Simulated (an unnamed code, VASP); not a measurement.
One calculation of CdS, two programs

```
CELL_PARAMETERS angstrom
0.00000 2.95936 2.95936
2.95936 0.00000 2.95936
2.95936 2.95936 0.00000
ATOMIC_POSITIONS crystal
Cd 0.25000 0.25000 0.25000
S 0.00000 0.00000 0.00000
```

Alike in both runs: functional PBE; k mesh 6 × 6 × 6; occupations gaussian, width 0.1 eV; no spin polarisation.

The unnamed code relaxed the structure, and its values are those at the end. VASP's run is a single point on that final structure, the one shown.

|  | VASP | unnamed code |
| --- | --- | --- |
| version | VASP 6.6.1 | unnamed code |
| potentials or method | VASP PAW PBE potentials, release 64 (Cd, S) | scalar-relativistic, plane waves, PAW |
| plane-wave cutoff (eV) | 500 | 420 |
| valence electrons in the cell | 18 | 26 |

|  | VASP | unnamed code | unnamed code less VASP |
| --- | --- | --- | --- |
| gap on the k mesh at the Fermi level (eV) | 1.05 | 1.05 | -0.002 |
| least direct gap on the mesh (eV) | 1.05 | 1.05 | -0.002 |
| pressure (GPa) | 0.5 | 0.2 | -0.29 |

VASP's potentials hold 18 valence electrons a cell and the unnamed code's 26, so a difference there can come from the potentials and not from the codes.

Time and hardware:

|  | unnamed code | VASP |
| --- | --- | --- |
| wall time | 3.5 s | not given |
| run on | 1 thread | 1 core |
| processor | not recorded | Intel Xeon 8259CL |
| launch command | `dft run input.yaml --threads 1 --pin off --max-ram 1331MiB --backend cpu --events-out ev --progress --plain --runs-dir out` | `mpirun -np 1 vasp_std > vasp.out` |

Each run was timed once on a host shared with other jobs, which can slow it. The unnamed code's time covers its whole relaxation, of 6 steps. The unnamed code was a development build. These times show the scale of the cost.
